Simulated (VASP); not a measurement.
# P in VASP: single point with PBEsol+D4

Aim: the single point of P with PBEsol+D4.

Everything below comes from runs of VASP 6.6.1. Logs are shortened: lines on timing, memory, paths and dates and some standing lists are left out, and cuts for length are marked.

## (1) The cell of the first run

The cell holds a slab with vacuum, 4 atoms: a = 3.192 Å, b = 4.450 Å, c = 23.627 Å, α = 90.00°, β = 90.00°, γ = 90.00°.

## (2) Single point, PBEsol+D4

Contents of INCAR:

```
  PREC = Accurate
  ENCUT = 400
  EDIFF = 1E-6
  ISMEAR = 0
  SIGMA = 0.04
  LREAL = F
  LASPH = T
  NELM = 120
  ALGO = Normal
  ISIF = 2
  LWAVE = F
  LCHARG = F
  LDIPOL = T
  IDIPOL = 3
  DIPOL = 0.5 0.5 0.617
  GGA = PS
  IVDW = 13
  NBANDS = 18
  GGA_COMPAT = F
  NELMDL = -8
```

Contents of KPOINTS:

```
regular mesh
0
Gamma
  12 9 1
```

Contents of POSCAR:

```
P
1.0
    3.1924730731      0.0000000000      0.0000000000
    0.0000000000      4.4501139807      0.0000000000
    0.0000000000      0.0000000000     23.6269943258
P
4
Direct
    0.0000000000      0.5028195093      0.5710692833
    0.5000000000      0.9971804907      0.5710692833
    0.5000000000      0.0696404875      0.6629040331
    0.0000000000      0.4303595125      0.6629040331
```

Potentials or basis: VASP PAW PBE potentials, release 64 (P).

Command:

```sh
cat potpaw_PBE.64/P/POTCAR > POTCAR
mpirun -np 1 vasp_std > vasp.out
```

OUTCAR:

```text
PREC = Accurate
   ENCUT = 400
   EDIFF = 1E-6
   ISMEAR = 0
   LREAL = F
   LASPH = T
   NELM = 120
   ISIF = 2
   GGA = PS
   IVDW = 13
   NELMDL = -8

 ion  position               nearest neighbor table
   1  0.000  0.503  0.571-   4 2.19   2 2.72   2 2.72   2 2.76   2 2.76
   2  0.500  0.997  0.571-   3 2.19   1 2.72   1 2.72   1 2.76   1 2.76
   3  0.500  0.070  0.663-   2 2.19   4 2.26   4 2.26
   4  0.000  0.430  0.663-   1 2.19   3 2.26   3 2.26

  LATTYP: Found a simple orthorhombic cell.
 ALAT       =     3.1924730731
 B/A-ratio  =     1.3939393939
 C/A-ratio  =     7.4008437299

  Lattice vectors:

 A1 = (   3.1924730731,   0.0000000000,   0.0000000000)
 A2 = (   0.0000000000,   4.4501139807,   0.0000000000)
 A3 = (   0.0000000000,   0.0000000000,  23.6269943258)

Analysis of symmetry for initial positions (statically):
=====================================================================
 Subroutine PRICEL returns:
 Original cell was already a primitive cell.

 Routine SETGRP: Setting up the symmetry group for a
 simple orthorhombic supercell.

 Subroutine GETGRP returns: Found  4 space group operations
 (whereof  2 operations were pure point group operations)
 out of a pool of  8 trial point group operations.

The static configuration has the point symmetry C_1h.
 The point group associated with its full space group is C_2v.

Analysis of symmetry for dynamics (positions and initial velocities):
=====================================================================
 Subroutine PRICEL returns:
 Original cell was already a primitive cell.

 Routine SETGRP: Setting up the symmetry group for a
 simple orthorhombic supercell.

 Subroutine GETGRP returns: Found  4 space group operations
 (whereof  2 operations were pure point group operations)
 out of a pool of  8 trial point group operations.

The dynamic configuration has the point symmetry C_1h.
 The point group associated with its full space group is C_2v.

 Subroutine INISYM returns: Found  4 space group operations
 (whereof  2 operations are pure point group operations),
 and found     1 'primitive' translations

----------------------------------------------------------------------------------------

                                     Primitive cell

  volume of cell :     335.6656

  direct lattice vectors                    reciprocal lattice vectors
     3.192473073  0.000000000  0.000000000     0.313236784  0.000000000  0.000000000
     0.000000000  4.450113981  0.000000000     0.000000000  0.224713345  0.000000000
     0.000000000  0.000000000 23.626994326     0.000000000  0.000000000  0.042324469

  length of vectors
     3.192473073  4.450113981 23.626994326     0.313236784  0.224713345  0.042324469

  position of ions in fractional coordinates (direct lattice)
     0.000000000  0.502819509  0.571069283
     0.500000000  0.997180491  0.571069283
     0.500000000  0.069640488  0.662904033
     0.000000000  0.430359512  0.662904033

  ion indices of the primitive-cell ions
   primitive index   ion index
                 1           1
                 2           2
                 3           3
                 4           4

----------------------------------------------------------------------------------------

 KPOINTS: regular mesh

Automatic generation of k-mesh.
 Grid dimensions read from file:
 generate k-points for:   12    9    1

 Generating k-lattice:

  Cartesian coordinates                     Fractional coordinates (reciprocal lattice)
     0.026103065  0.000000000  0.000000000     0.083333333  0.000000000  0.000000000
     0.000000000  0.024968149  0.000000000     0.000000000  0.111111111  0.000000000
     0.000000000  0.000000000  0.042324469     0.000000000  0.000000000  1.000000000

  Length of vectors
     0.026103065  0.024968149  0.042324469

  Shift w.r.t. Gamma in fractional coordinates (k-lattice)
     0.000000000  0.000000000  0.000000000

 Subroutine IBZKPT returns following result:
 ===========================================

 Found     35 irreducible k-points:

 Following reciprocal coordinates:
            Coordinates               Weight
  0.000000  0.000000  0.000000      1.000000
  0.083333  0.000000  0.000000      2.000000
  0.166667  0.000000  0.000000      2.000000
  0.250000  0.000000  0.000000      2.000000
  0.333333  0.000000  0.000000      2.000000
  0.416667  0.000000  0.000000      2.000000
[... 16 lines left out ...]
  0.083333  0.333333  0.000000      4.000000
  0.166667  0.333333  0.000000      4.000000
 [... further k-points ...]
   k-points           NKPTS =     35   k-points in BZ     NKDIM =     35   number of bands    NBANDS=     18
   number of dos      NEDOS =    301   number of ions     NIONS =      4
   total plane-waves  NPLWV = 115200
   dimension x,y,z NGX =    24 NGY =   30 NGZ =  160
   dimension x,y,z NGXF=    48 NGYF=   60 NGZF=  320
   ions per type =               4
   NGX,Y,Z   is equivalent  to a cutoff of  12.50, 11.21, 11.26 a.u.
   NGXF,Y,Z  is equivalent  to a cutoff of  25.00, 22.41, 22.52 a.u.
 SYSTEM =  unknown system
   PREC   = accura    normal or accurate (medium, high low for compatibility)
   ISTART =      0    job   : 0-new  1-cont  2-samecut
   ICHARG =      2    charge: 1-file 2-atom 10-const
   ISPIN  =      1    spin polarized calculation?
   LNONCOLLINEAR =      F non collinear calculations
   LSORBIT =      F    spin-orbit coupling
   LASPH  =      T    aspherical Exc in radial PAW
   ENCUT  =  400.0 eV  29.40 Ry    5.42 a.u.   5.21  7.26 38.53*2*pi/ulx,y,z
   NELM   =    120;   NELMIN=  2; NELMDL= -8     # of ELM steps
   EDIFF  = 0.1E-05   stopping-criterion for ELM
   LREAL  =      F    real-space projection
   EDIFFG = 0.1E-04   stopping-criterion for IOM
   NSW    =      0    number of steps for IOM
   IBRION =     -1    ionic relax: 0-MD 1-quasi-New 2-CG
   NFREE  =      0    steps in history (QN), initial steepest desc. (CG)
   ISIF   =      2    stress and relaxation
   ISYM   =      2    0-nonsym 1-usesym 2-fastsym
   POTIM  = 0.5000    time-step for ionic-motion
   TEBEG  =    0.0;   TEEND  =   0.0 temperature during run
   PSTRESS=    0.0 pullay stress
   NELECT =      20.0000    total number of electrons
   NUPDOWN=      -1.0000    fix difference up-down
   EMIN   =  10.00;   EMAX   =-10.00  energy-range for DOS
   EFERMI =   0.00;   METHOD = LEGACY
   ISMEAR =     0;   SIGMA  =   0.04  broadening in eV -4-tet -1-fermi 0-gaus
   EFERMI_NEDOS =   21; number of points for ismear=-14 and -15
   IALGO  =     38    algorithm
   IMIX   =      4    mixing-type and parameters
     AMIX     =   0.40;   BMIX     =  1.00
     AMIX_MAG =   1.60;   BMIX_MAG =  1.00
  volume/ion in A,a.u.               =      83.92       566.30
  Fermi-wavevector in a.u.,A,eV,Ry     =   0.639415  1.208318  5.562756  0.408851
  Thomas-Fermi vector in A             =   1.705082
   LORBIT       =      0    0 simple, 1 ext, 2 COOP (PROOUT), +10 PAW based schemes
   GGA     = PS    functional components
   LHFCALC =     F    Hartree Fock is set to
   AEXX    =    0.0000 exact exchange contribution
   IVDW    =    13    specifies the selected vdW correction
   LEPSILON=     F    determine dielectric tensor
   LRPA    =     F    only Hartree local field effects (RPA)
 non-spin polarized calculation
 Gauss-broadening in eV      SIGMA  =   0.04
  energy-cutoff  :      400.00
  volume of cell :      335.67
 maximum number of plane-waves:      6132
 NGX is ok and might be reduce to    24

 dipolmoment           0.000000      0.000000     -0.017172 electrons x Angstroem

 number of electron      19.9999998 magnetization

 dipolmoment           0.000000      0.000000      0.013145 electrons x Angstroem

 Free energy of the ion-electron system (eV)
  ---------------------------------------------------
  ext. energy  EPLUGINS =         0.00000000
  ---------------------------------------------------
  free energy    TOTEN  =       -21.61166125 eV

  energy without entropy =      -21.61056277  energy(sigma->0) =      -21.61111201

 E-fermi :  -2.2207     XC(G=0):  -2.6976

 val. band max:       -2.2678056463   @ k =   0.0833   0.1111   0.0000
 cond. band min:      -2.2024817643   @ k =   0.0833   0.4444   0.0000
 fundamental gap:      0.0653238820
 Fermi energy:        -2.2207444074

 k-point     1 :       0.0000    0.0000    0.0000
  band No.  band energies     occupation
      1     -17.2714      2.00000
      2     -13.7883      2.00000
      3     -11.6543      2.00000
      4      -7.8811      2.00000
      5      -7.6095      2.00000
      6      -7.2619      2.00000
[... 10 lines left out ...]
     17       2.8201      0.00000
     18       3.0398      0.00000

 k-point     2 :       0.0833    0.0000    0.0000
  band No.  band energies     occupation
      1     -17.1839      2.00000
      2     -13.6990      2.00000
      3     -11.6699      2.00000
      4      -7.7928      2.00000
      5      -7.5374      2.00000
      6      -7.2741      2.00000
[... 10 lines left out ...]
     17       2.6993      0.00000
     18       3.1160      0.00000

 k-point     3 :       0.1667    0.0000    0.0000
  band No.  band energies     occupation
      1     -16.9230      2.00000
      2     -13.4321      2.00000
      3     -11.7602      2.00000
      4      -7.5291      2.00000
      5      -7.4124      2.00000
      6      -7.3269      2.00000
[... 412 lines left out ...]
 k-point    23 :       0.0833    0.3333    0.0000
  band No.  band energies     occupation
      1     -16.7123      2.00000
      2     -13.9766      2.00000
      3     -12.5300      2.00000
      4      -9.6711      2.00000
      5      -6.7973      2.00000
      6      -5.7351      2.00000
[... 10 lines left out ...]
     17       2.9136      0.00000
     18       3.4295      0.00000

 k-point    24 :       0.1667    0.3333    0.0000
  band No.  band energies     occupation
      1     -16.4572      2.00000
      2     -13.7829      2.00000
      3     -12.3298      2.00000
      4      -9.5198      2.00000
      5      -6.8201      2.00000
      6      -6.5808      2.00000
[... 10 lines left out ...]
     17       3.5087      0.00000
     18       3.6189      0.00000

 [... further k-points ...]

------------------------ aborting loop because EDIFF is reached ----------------------------------------

 vacuum level on the upper side and lower side of the slab       (xc-potential included)         0.071        -0.093

  DFT-D4 for vdW energy calculation

  Edisp (eV):   -0.55319

  FORCE on cell =-STRESS in cart. coord.  units (eV):
  Direction    XX          YY          ZZ          XY          YZ          ZX
  --------------------------------------------------------------------------------------
  -------------------------------------------------------------------------------------
  Total      -2.01795    -4.96399     0.50723     0.00000     0.00000     0.00000
  in kB      -9.63193   -23.69378     2.42108     0.00000     0.00000     0.00000
  external pressure =      -10.30 kB  Pullay stress =        0.00 kB

 VOLUME and BASIS-vectors are now :
 -----------------------------------------------------------------------------
  energy-cutoff  :      400.00
  volume of cell :      335.67
      direct lattice vectors                 reciprocal lattice vectors
     3.192473073  0.000000000  0.000000000     0.313236784  0.000000000  0.000000000
     0.000000000  4.450113981  0.000000000     0.000000000  0.224713345  0.000000000
     0.000000000  0.000000000 23.626994326     0.000000000  0.000000000  0.042324469

 POSITION                                       TOTAL-FORCE (eV/Angst)
 -----------------------------------------------------------------------------------
      0.00000      2.23760     13.49265         0.000000      0.547588     -0.118386
      1.59624      4.43757     13.49265         0.000000     -0.547588     -0.118386
      1.59624      0.30991     15.66243         0.000000      0.103845      0.118386
      0.00000      1.91515     15.66243         0.000000     -0.103845      0.118386
 -----------------------------------------------------------------------------------
    total drift:                                0.000000      0.000000     -0.000064

  FREE ENERGIE OF THE ION-ELECTRON SYSTEM (eV)
  ---------------------------------------------------
  free  energy   TOTEN  =       -22.1648556568 eV

  energy  without entropy=      -22.1637571784  energy(sigma->0) =      -22.16430642

 vacuum level on the upper side and lower side of the slab         2.488         2.317
```

Run time: 2.7 min. Hardware: 1 thread of Intel Xeon Platinum 8375C at 2.90GHz (Ice Lake), shared host; peak memory 0.37 GiB.

Results:

| Item | Value |
| --- | --- |
| Free energy | -22.1649 eV |
| Largest force | 0.560 eV/Å |
| Band gap on the k mesh | zero (bands 10 and 11 overlap by 1.40 eV) |
| Dispersion energy per atom | -0.138 eV |

Forces in eV/Å, atoms in the order of the input:
```
P    0.000  0.548 -0.118
P    0.000 -0.548 -0.118
P    0.000  0.104  0.118
P    0.000 -0.104  0.118
```

Caveat: the PAW data sets were made with another functional, which shifts forces and pressure a little.

The gap in the log of VASP goes by the Fermi energy; the results here count the filled bands.